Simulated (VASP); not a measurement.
# NaAl16Zn8O32 (a cell with a defect) in VASP: single point with PBEsol

Aim: the single point of NaAl16Zn8O32 (a cell with a defect) with PBEsol.

Program: VASP 6.6.1. These are calculated values, not measurements. Logs are shortened: lines on timing, memory, paths and dates and some standing lists are left out, and cuts for length are marked.

## Step 1: The cell of the first run

The cell holds a defect, 57 atoms: a = 8.091 Å, b = 8.091 Å, c = 8.091 Å, α = 90.00°, β = 90.00°, γ = 90.00°.

## Step 2: Single point, PBEsol, collinear spin

Contents of INCAR:

```
SYSTEM = NaAl16Zn8O32
ALGO = Normal
EDIFF = 1E-6
ENCUT = 520
GGA = PS
GGA_COMPAT = .FALSE.
ISIF = 2
ISMEAR = -1
ISPIN = 2
ISYM = 0
LASPH = .TRUE.
LCHARG = .FALSE.
LORBIT = 11
LREAL = Auto
LWAVE = .FALSE.
MAGMOM = 0.125 0 0 0 0 0 0 0 0 0 0 0 0 0 0.125 0 0 0.125 0 0 0 0 0 0 0 0.125 0 0 0 0 0 0 0 0 0 0 0 0.125 0.125 0 0 0 0 0.125 0 0 0 0 0 0 0 0 0 0 0 0 0.125
NBANDS = 210
NELM = 200
PREC = Accurate
SIGMA = 0.05
```

Contents of KPOINTS:

```
Automatic mesh
0
Gamma
  1 1 1
  0.25 0.25 0.25
```

Contents of POSCAR:

```
NaAl16Zn8O32
1.0
    8.0908070000      0.0000000000      0.0000000000
    0.0000000000      8.0908070000      0.0000000000
    0.0000000000      0.0000000000      8.0908070000
Zn Al O Na
8 16 32 1
Direct
    0.9645620000      0.4430190000      0.4685570000
    0.3704410000      0.8703090000      0.3761510000
    0.3703960000      0.3715070000      0.8742940000
    0.1204440000      0.1228370000      0.1280270000
    0.8722900000      0.8701960000      0.8743290000
    0.6059740000      0.6415700000      0.1096490000
    0.6241110000      0.1228390000      0.6242480000
    0.1259820000      0.6285790000      0.6298120000
    0.4917840000      0.9991740000      0.9956780000
    0.7439260000      0.2380870000      0.9998450000
    0.7438080000      0.9940690000      0.2475930000
    0.9992460000      0.4948510000      0.0013790000
    0.2418440000      0.7497780000      0.9980140000
    0.9943900000      0.9978880000      0.4982400000
    0.4974990000      0.4949190000      0.5030740000
    0.2524370000      0.2419470000      0.5009830000
    0.2541570000      0.4975770000      0.2469400000
    0.4960340000      0.2380910000      0.2477870000
    0.7449230000      0.7508950000      0.5041910000
    0.2451730000      0.9980320000      0.7490200000
    0.7430880000      0.4975750000      0.7580620000
    0.0004070000      0.7508630000      0.2487600000
    0.9971500000      0.2418650000      0.7563470000
    0.4941660000      0.7497940000      0.7457350000
    0.5054470000      0.0031830000      0.2317340000
    0.7258350000      0.2179970000      0.2296400000
    0.5068070000      0.2306110000      0.0106680000
    0.7278840000      0.0031840000      0.0091920000
    0.0182980000      0.5128470000      0.2361920000
    0.2353720000      0.7338630000      0.2335560000
    0.0096170000      0.7318520000      0.0143410000
    0.2345580000      0.5120240000      0.0129680000
    0.0096940000      0.0090270000      0.7369810000
    0.2331180000      0.2322950000      0.7369820000
    0.0151830000      0.2242380000      0.5191270000
    0.2331070000      0.0090830000      0.5136030000
    0.2629430000      0.2603590000      0.2637980000
    0.4887310000      0.4835880000      0.2604890000
    0.4852450000      0.2591600000      0.4844020000
    0.2681160000      0.4810810000      0.4840630000
    0.5091230000      0.5120240000      0.7384150000
    0.7297190000      0.7339020000      0.7391840000
    0.5105150000      0.7319160000      0.5134460000
    0.7323550000      0.5128350000      0.5221970000
    0.7590030000      0.7545960000      0.2628240000
    0.9807270000      0.9815330000      0.2615220000
    0.9807120000      0.7668480000      0.4845770000
    0.7576380000      0.9815140000      0.4846850000
    0.7599420000      0.2602340000      0.7667620000
    0.9801400000      0.4810210000      0.7719480000
    0.9805170000      0.2591050000      0.9891680000
    0.7566140000      0.4834980000      0.9925710000
    0.2592360000      0.7638410000      0.7630270000
    0.4802810000      0.9848800000      0.7598890000
    0.4733820000      0.7670560000      0.9772700000
    0.2560210000      0.9848690000      0.9840640000
    0.7619890000      0.4611540000      0.2659470000
```

Potentials or basis: VASP PAW PBE potentials, release 64 (Zn, Al, O, Na_pv).

Started as:

```console
cat potpaw_PBE.64/Zn/POTCAR potpaw_PBE.64/Al/POTCAR potpaw_PBE.64/O/POTCAR potpaw_PBE.64/Na_pv/POTCAR > POTCAR
mpirun -np 1 vasp_std > vasp.out
```

OUTCAR:

```text
SYSTEM = NaAl16Zn8O32
   EDIFF = 1E-6
   ENCUT = 520
   GGA = PS
   ISIF = 2
   ISMEAR = -1
   ISPIN = 2
   ISYM = 0
   LASPH = .TRUE.
   LORBIT = 11
   LREAL = Auto
   NELM = 200
   PREC = Accurate

 ion  position               nearest neighbor table
   1  0.965  0.443  0.469-  35 1.86  44 2.01  29 2.01  57 2.32   8 2.38  50 2.48  40 2.48  23 2.85
                            16 2.85  21 2.98  17 2.98  19 3.07  22 3.07
   2  0.370  0.870  0.376-  25 1.93  36 1.93  30 1.93  43 1.94
   3  0.370  0.372  0.874-  27 1.93  34 1.93  32 1.94  41 1.94
   4  0.120  0.123  0.128-  46 1.94  51 1.94  37 1.94  56 1.95
   5  0.872  0.870  0.874-  28 1.93  33 1.93  42 1.93  31 1.94
   6  0.606  0.642  0.110-  55 1.82  45 1.98  52 2.00  38 2.01  57 2.31   9 3.17  24 3.20  13 3.20
[... 55 lines left out ...]
  45  0.759  0.755  0.263-  11 1.95  19 1.96  22 1.96   6 1.98  57 2.37
  46  0.981  0.982  0.262-  22 1.88  11 1.92  14 1.92   4 1.94
  47  0.981  0.767  0.485-  14 1.88  19 1.92  22 1.92   8 2.00
  48  0.758  0.982  0.485-  19 1.88  14 1.92  11 1.92   7 1.94
  49  0.760  0.260  0.767-  10 1.90  21 1.93  23 1.93   7 1.94
  50  0.980  0.481  0.772-  12 1.87  21 1.93  23 1.94   8 2.03   1 2.48
  51  0.981  0.259  0.989-  23 1.89  12 1.92  10 1.92   4 1.94
  52  0.757  0.483  0.993-  21 1.90  12 1.97  10 1.99   6 2.00  57 2.22
  53  0.259  0.764  0.763-   8 1.88  20 1.90  24 1.91  13 1.91
  54  0.480  0.985  0.760-  20 1.91  24 1.91   9 1.91   7 1.95
  55  0.473  0.767  0.977-   6 1.82  24 1.89  13 1.89   9 1.89
  56  0.256  0.985  0.984-  20 1.91  13 1.91   9 1.91   4 1.95
  57  0.762  0.461  0.266-  26 2.01  44 2.13  29 2.13  38 2.22  52 2.22   6 2.31   1 2.32  45 2.37
                            18 2.81  10 2.81  15 2.89  12 2.89  19 3.04  22 3.04

IMPORTANT INFORMATION: All symmetrisations will be switched off!
NOSYMM: (Re-)initialisation of all symmetry stuff for point group C_1.

----------------------------------------------------------------------------------------

                                     Primitive cell

  volume of cell :     529.6336

  direct lattice vectors                    reciprocal lattice vectors
     8.090807000  0.000000000  0.000000000     0.123597065  0.000000000  0.000000000
     0.000000000  8.090807000  0.000000000     0.000000000  0.123597065  0.000000000
     0.000000000  0.000000000  8.090807000     0.000000000  0.000000000  0.123597065

  length of vectors
     8.090807000  8.090807000  8.090807000     0.123597065  0.123597065  0.123597065

  position of ions in fractional coordinates (direct lattice)
     0.964562000  0.443019000  0.468557000
     0.370441000  0.870309000  0.376151000
     0.370396000  0.371507000  0.874294000
     0.120444000  0.122837000  0.128027000
     0.872290000  0.870196000  0.874329000
     0.605974000  0.641570000  0.109649000
[... 49 lines left out ...]
     0.256021000  0.984869000  0.984064000
     0.761989000  0.461154000  0.265947000

  ion indices of the primitive-cell ions
   primitive index   ion index
                 1           1
                 2           2
                 3           3
                 4           4
                 5           5
                 6           6
[... 49 lines left out ...]
                56          56
                57          57

----------------------------------------------------------------------------------------

 KPOINTS: Automatic mesh

Automatic generation of k-mesh.
 Grid dimensions read from file:
 generate k-points for:    1    1    1

 Generating k-lattice:

  Cartesian coordinates                     Fractional coordinates (reciprocal lattice)
     0.123597065  0.000000000  0.000000000     1.000000000  0.000000000  0.000000000
     0.000000000  0.123597065  0.000000000     0.000000000  1.000000000  0.000000000
     0.000000000  0.000000000  0.123597065     0.000000000  0.000000000  1.000000000

  Length of vectors
     0.123597065  0.123597065  0.123597065

  Shift w.r.t. Gamma in fractional coordinates (k-lattice)
     0.250000000  0.250000000  0.250000000

 Subroutine IBZKPT returns following result:
[... 18 lines left out ...]
 SYSTEM =  NaAl16Zn8O32
   PREC   = accura    normal or accurate (medium, high low for compatibility)
   ISTART =      0    job   : 0-new  1-cont  2-samecut
   ICHARG =      2    charge: 1-file 2-atom 10-const
   ISPIN  =      2    spin polarized calculation?
   LNONCOLLINEAR =      F non collinear calculations
   LSORBIT =      F    spin-orbit coupling
   LASPH  =      T    aspherical Exc in radial PAW
   ENCUT  =  520.0 eV  38.22 Ry    6.18 a.u.  15.04 15.04 15.04*2*pi/ulx,y,z
   NELM   =    200;   NELMIN=  2; NELMDL= -5     # of ELM steps
   EDIFF  = 0.1E-05   stopping-criterion for ELM
   LREAL  =      T    real-space projection
   EDIFFG = 0.1E-04   stopping-criterion for IOM
   NSW    =      0    number of steps for IOM
   IBRION =     -1    ionic relax: 0-MD 1-quasi-New 2-CG
   NFREE  =      0    steps in history (QN), initial steepest desc. (CG)
   ISIF   =      2    stress and relaxation
   ISYM   =      0    0-nonsym 1-usesym 2-fastsym
   POTIM  = 0.5000    time-step for ionic-motion
   TEBEG  =    0.0;   TEEND  =   0.0 temperature during run
   PSTRESS=    0.0 pullay stress
   NELECT =     343.0000    total number of electrons
   NUPDOWN=      -1.0000    fix difference up-down
   EMIN   =  10.00;   EMAX   =-10.00  energy-range for DOS
   EFERMI =   0.00;   METHOD = LEGACY
   ISMEAR =    -1;   SIGMA  =   0.05  broadening in eV -4-tet -1-fermi 0-gaus
   EFERMI_NEDOS =   21; number of points for ismear=-14 and -15
   IALGO  =     38    algorithm
   IMIX   =      4    mixing-type and parameters
     AMIX     =   0.40;   BMIX     =  1.00
     AMIX_MAG =   1.60;   BMIX_MAG =  1.00
  volume/ion in A,a.u.               =       9.29        62.70
  Fermi-wavevector in a.u.,A,eV,Ry     =   1.416384  2.676578 27.295243  2.006144
  Thomas-Fermi vector in A             =   2.537724
   LORBIT       =     11    0 simple, 1 ext, 2 COOP (PROOUT), +10 PAW based schemes
   GGA     = PS    functional components
   LHFCALC =     F    Hartree Fock is set to
   AEXX    =    0.0000 exact exchange contribution
   IVDW    =     0    specifies the selected vdW correction
   LEPSILON=     F    determine dielectric tensor
   LRPA    =     F    only Hartree local field effects (RPA)
 spin polarized calculation
  energy-cutoff  :      520.00
  volume of cell :      529.63
 maximum number of plane-waves:     14300
   NGX = 31   NGY = 31   NGZ = 31

 number of electron     342.9999970 magnetization       0.7801715

 Free energy of the ion-electron system (eV)
  ---------------------------------------------------
  ext. energy  EPLUGINS =         0.00000000
  ---------------------------------------------------
  free energy    TOTEN  =      -392.65543944 eV

  energy without entropy =     -392.62293375  energy(sigma->0) =     -392.63918659

 E-fermi :   8.8774     XC(G=0): -11.7729

 val. band max:        8.7877853106   @ k =  -0.2500  -0.2500   0.2500
 cond. band min:       8.9321562432   @ k =   0.2500   0.2500   0.2500
 fundamental gap:      0.1443709325
 Fermi energy:         8.8773924228

 spin component 1

 k-point     1 :       0.2500    0.2500    0.2500
  band No.  band energies     occupation
      1     -16.6577      1.00000
      2     -16.4975      1.00000
      3     -16.4941      1.00000
      4     -14.5998      1.00000
      5     -14.2366      1.00000
      6     -14.2095      1.00000
[... 733 lines left out ...]
    182      12.3784      0.00000
    183      12.4588      0.00000
 Fermi energy:         8.8773924228

 spin component 2

 k-point     1 :       0.2500    0.2500    0.2500
  band No.  band energies     occupation
      1     -16.6553      1.00000
      2     -16.4961      1.00000
      3     -16.4930      1.00000
      4     -14.5851      1.00000
      5     -14.2227      1.00000
      6     -14.1920      1.00000
[... 733 lines left out ...]
    182      12.4144      0.00000
    183      12.5001      0.00000
 [bands above 183 left out]

------------------------ aborting loop because EDIFF is reached ----------------------------------------

  FORCE on cell =-STRESS in cart. coord.  units (eV):
  Direction    XX          YY          ZZ          XY          YZ          ZX
  --------------------------------------------------------------------------------------
  -------------------------------------------------------------------------------------
  Total       21.4248833     22.6455510     21.3699323     -1.3207024     -1.3013039      4.6276543
  in kB       64.8117165     68.5043185     64.6454860     -3.9952137     -3.9365320     13.9989663
  external PRESSURE =      65.9871736 kB  Pullay stress =       0.0000000 kB

 VOLUME and BASIS-vectors are now :
 -----------------------------------------------------------------------------
  energy-cutoff  :      520.00
  volume of cell :      529.63
      direct lattice vectors                 reciprocal lattice vectors
     8.090807000  0.000000000  0.000000000     0.123597065  0.000000000  0.000000000
     0.000000000  8.090807000  0.000000000     0.000000000  0.123597065  0.000000000
     0.000000000  0.000000000  8.090807000     0.000000000  0.000000000  0.123597065

 POSITION                                       TOTAL-FORCE (eV/Angst)
 -----------------------------------------------------------------------------------
      7.80408      3.58438      3.79100         0.021437      0.056213      0.014260
      2.99717      7.04150      3.04337         0.008600     -0.008597      0.004471
      2.99680      3.00579      7.07374         0.007012      0.008999      0.003909
      0.97449      0.99385      1.03584         0.000971     -0.006526     -0.006233
      7.05753      7.04059      7.07403         0.004668     -0.002397      0.005387
      4.90282      5.19082      0.88715        -0.000980     -0.004889      0.005743
[... 49 lines left out ...]
      2.07142      7.96838      7.96187         0.032220     -0.021340     -0.022142
      6.16511      3.73111      2.15173        -0.024195      0.007068     -0.029273
 -----------------------------------------------------------------------------------
    total drift:                                0.023446     -0.002860     -0.020898

  FREE ENERGIE OF THE ION-ELECTRON SYSTEM (eV)
  ---------------------------------------------------
  free  energy   TOTEN  =      -392.6554394354 eV

  energy  without entropy=     -392.6229337482  energy(sigma->0) =     -392.63918659

 total charge

# of ion       s       p       d       tot
------------------------------------------
    1        0.580   0.505   9.900  10.985
    2        0.469   0.546   9.921  10.936
    3        0.468   0.542   9.920  10.929
    4        0.463   0.530   9.917  10.910
    5        0.469   0.546   9.921  10.936
    6        0.491   0.549   9.923  10.962
[... 49 lines left out ...]
   56        1.543   3.585   0.000   5.128
   57        0.119   6.082   0.000   6.201
--------------------------------------------------
tot         58.593 131.526  79.304 269.423

 magnetization (x)

# of ion       s       p       d       tot
------------------------------------------
    1        0.107   0.033   0.006   0.147
    2        0.003   0.001  -0.000   0.004
    3        0.003   0.001  -0.000   0.004
    4        0.004   0.001  -0.000   0.004
    5        0.003   0.001  -0.000   0.004
    6        0.005   0.001   0.000   0.006
[... 49 lines left out ...]
   56        0.001   0.002   0.000   0.003
   57        0.001   0.000   0.000   0.001
--------------------------------------------------
tot          0.310   0.247   0.009   0.566
```

Wall time 62 min (1 thread of Intel Xeon 8259CL, shared host); peak memory 1 GiB.

What came out:

| Property | Result |
| --- | --- |
| Free energy | -392.6554 eV |
| Pressure | 6.6 GPa |
| Largest force | 0.104 eV/Å |
| Band gap on the k mesh | 0.14 eV |
| Net moment | 0.78 μB per cell |
| Site moments | Zn +0.15, +0.00, +0.01, +0.07 (each value once); Al +0.00, +0.01 (each value once); O +0.00, +0.02, +0.01, +0.05, +0.04 (each value once); Na +0.00 μB |
| Valence electrons inside the program's atomic spheres | Zn 10.98, 10.94, 10.93, 10.91, 10.96, 10.92 (each value once); Al 0.73, 0.72 (each value once); O 5.13, 5.17, 5.14, 5.15, 5.12, 5.11, 5.10 (each value once); Na 6.20 |

Forces in eV/Å, atoms in the order of the input:
```
Zn   0.021  0.056  0.014
Zn   0.009 -0.009  0.004
Zn   0.007  0.009  0.004
Zn   0.001 -0.007 -0.006
Zn   0.005 -0.002  0.005
Zn  -0.001 -0.005  0.006
Zn  -0.004 -0.005  0.006
Zn  -0.008 -0.014 -0.003
Al   0.001 -0.013 -0.005
Al   0.004  0.013 -0.019
Al  -0.002 -0.035  0.005
Al  -0.005  0.014  0.007
Al   0.013 -0.001  0.000
Al   0.000 -0.007  0.007
Al   0.013  0.014 -0.005
Al   0.012 -0.003  0.000
Al   0.021  0.007 -0.011
Al  -0.017  0.016  0.006
Al  -0.015 -0.002 -0.005
Al   0.008 -0.005  0.005
Al  -0.014  0.005  0.015
Al  -0.012  0.002 -0.016
Al  -0.006 -0.004  0.010
Al   0.010  0.000  0.004
O    0.035  0.041 -0.036
O    0.019 -0.013  0.022
O    0.031 -0.038  0.032
O   -0.038  0.043  0.045
O    0.022 -0.003 -0.012
O   -0.040 -0.031 -0.026
O    0.031 -0.040  0.025
O   -0.039  0.030  0.020
O    0.038  0.024 -0.035
O   -0.033 -0.022 -0.036
O    0.001 -0.063 -0.007
O   -0.043  0.024  0.031
O    0.009  0.020  0.027
O   -0.020 -0.052  0.032
O   -0.008  0.030 -0.039
O   -0.008 -0.020 -0.018
O    0.021  0.028 -0.032
O   -0.029 -0.037 -0.032
O    0.018 -0.045  0.036
O   -0.020  0.000  0.021
O    0.045  0.024  0.041
O   -0.031 -0.004  0.032
O   -0.018  0.012 -0.028
O    0.041 -0.003 -0.045
O    0.028  0.032  0.020
O   -0.012 -0.022  0.004
O   -0.039  0.033 -0.012
O    0.041 -0.047 -0.022
O    0.041  0.044  0.047
O   -0.037 -0.019  0.032
O   -0.055  0.064 -0.062
O    0.032 -0.021 -0.022
Na  -0.024  0.007 -0.029
```

Stress tensor (GPa, compression positive):
```
 6.48 -0.40  1.40
-0.40  6.85 -0.39
 1.40 -0.39  6.46
```

Levels at points of the mesh, in eV from the valence-band top:
Spin up:
```csv
k point,band 170,band 171,band 172,band 173,band 174,band 175
"(0.25, 0.25, 0.25)",-4.53,-4.53,-0.09,1.07,1.89,1.97
```
Spin down:
| k point | band 167 | band 168 | band 169 | band 170 | band 171 | band 172 | band 173 | band 174 | band 175 | band 176 |
| --- | --- | --- | --- | --- | --- | --- | --- | --- | --- | --- |
| (0.25, 0.25, 0.25) | -4.71 | -4.71 | -4.64 | -4.52 | -4.52 | 0.14 | 1.20 | 1.91 | 2.00 | 2.40 |

Caveat: semilocal functionals underestimate gaps, and a narrow one can read as zero; the PAW data sets were made with another functional, which shifts forces and pressure a little.
